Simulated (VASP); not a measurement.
A run of VASP 6.6.1:

INCAR

```
SYSTEM = HgSe2
ALGO = Normal ; EDIFF = 1E-7
EDIFFG = -0.04 ; ENCUT = 500
GGA = PE ; GGA_COMPAT = .FALSE.
IBRION = 2 ; ISIF = 3
ISMEAR = 0 ; LASPH = .TRUE.
LCHARG = .FALSE. ; LREAL = .FALSE.
LWAVE = .FALSE. ; NELM = 120
NELMIN = 4 ; NSW = 90
PREC = Accurate ; SIGMA = 0.1
```

KPOINTS

```
k-points
0
G
  6 6 4
  0 0 0
```

Contents of POSCAR:

```
HgSe2
1.0
    4.2641547348      0.0000000000      0.0000000000
   -2.1320773674      3.6928663260      0.0000000000
    0.0000000000      0.0000000000      4.6041537834
Hg Se
1 2
Direct
    0.0000000000      0.0000000000      0.0000000000
    0.3333333333      0.6666666667      0.5000000000
    0.6666666667      0.3333333333      0.5000000000
```

Potentials or basis: VASP PAW PBE potentials, release 64 (Hg, Se).

Command:

```sh
$ cat potpaw_PBE.64/Hg/POTCAR potpaw_PBE.64/Se/POTCAR > POTCAR
$ mpirun -np 1 vasp_std > vasp.out
```

Hardware: 1 thread of Intel(R) Xeon(R) Processor (Emerald Rapids) (shared host).

Q: Estimate the wall time of this run.

A: It took 3.1 min on 1 thread of Intel(R) Xeon(R) Processor (Emerald Rapids), with other jobs on the host, peak memory 0.21 GiB. Counts: scf iterations 101, k points 21, ion steps 11.
